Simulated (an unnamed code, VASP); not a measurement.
## One calculation of GaN, two programs

INCAR

```
SYSTEM = GaN
ALGO = Normal
EDIFF = 1E-7
EDIFFG = -0.015
ENCUT = 600
GGA = PS
IBRION = 2
ISIF = 3
ISMEAR = 0
LASPH = .True.
LCHARG = .False.
LREAL = .False.
LWAVE = .False.
NELM = 60
NSW = 80
PREC = Accurate
SIGMA = 0.1
```

The input KPOINTS:

```
k-points
0
Gamma
  10 6 6
  0 0 0
```

POSCAR

```
GaN
1.0
    1.5912354902      2.7561007159      0.0000000000
    0.0000000000      0.0000000000      5.1853625407
    4.7737064707     -2.7561007159      0.0000000000
Ga N
4 4
Direct
    0.5000000000      0.4990712460      0.1666666667
    0.0000000000      0.4990712460      0.6666666667
    0.5000000000     -0.0009287540      0.8333333333
    0.0000000000     -0.0009287540      0.3333333333
    0.5000000000      0.8758287540      0.1666666667
    0.0000000000      0.8758287540      0.6666666667
    0.5000000000      0.3758287540      0.8333333333
    0.0000000000      0.3758287540      0.3333333333
```

Input for the unnamed code:

```yaml
crystal:
  lattice:
    - [1.5912354902, 2.7561007159, 0.0]
    - [0.0, 0.0, 5.1853625407]
    - [4.7737064707, -2.7561007159, 0.0]
  atoms:
    - { symbol: Ga, position: [0.5, 0.499071246, 0.1666666667] }
    - { symbol: Ga, position: [0.0, 0.499071246, 0.6666666667] }
    - { symbol: Ga, position: [0.5, -0.000928754, 0.8333333333] }
    - { symbol: Ga, position: [0.0, -0.000928754, 0.3333333333] }
    - { symbol: "N", position: [0.5, 0.875828754, 0.1666666667] }
    - { symbol: "N", position: [0.0, 0.875828754, 0.6666666667] }
    - { symbol: "N", position: [0.5, 0.375828754, 0.8333333333] }
    - { symbol: "N", position: [0.0, 0.375828754, 0.3333333333] }
basis:
  ecutwfc: 420
kpoints:
  mp_grid: { grid: [10, 6, 6] }
hamiltonian:
  xc: pbesol
scf:
  occupations: { method: gaussian, width: 0.1 }
output:
  forces: true
  stress: true
  eigenvalues: true
relax:
  adjacent_minimum: "off"
  f_tol: 0.015
  max_steps: 60
  cell: { stress_tol: 0.15 }
```

Alike in both runs: task relaxation of cell and atoms; functional PBEsol; k mesh 10 × 6 × 6; occupations gaussian, width 0.1 eV; no spin polarisation.

```csv
,VASP,unnamed code
version,VASP 6.6.1,unnamed code
potentials or method,"VASP PAW PBE potentials, release 64 (Ga_d, N), cutoff 600 eV","scalar-relativistic, plane waves, PAW"
valence electrons in the cell,72,72
```

|  | VASP | unnamed code | unnamed code less VASP |
| --- | --- | --- | --- |
| gap on the k mesh at the Fermi level, each at its own relaxed structure (eV) | 1.91 | 1.88 | -0.031 |
| relaxed volume (Å³/atom) | 11.35 | 11.37 | +0.022 |
| relaxed length of the cell vector where the two differ most (Å) | 5.182 | 5.185 | +0.0036 |

VASP's potentials were made for PBE, not for PBEsol.

How long it took:

|  | unnamed code | VASP |
| --- | --- | --- |
| wall time | 77 s | not given |
| run on | 1 thread | 1 core |
| processor | Arm Neoverse V2 | virtual AMD Turin |
| launch command | `dft run input.yaml --threads 1 --pin off --max-ram 2560MiB --backend cpu --events-out ev --progress --plain --runs-dir out` | `mpirun -np 1 vasp_std > vasp.out` |

Each run was timed once on a shared host, so it is rough. The unnamed code's time covers its whole relaxation, of 2 steps. The unnamed code was a development build. These times show the scale of the cost.
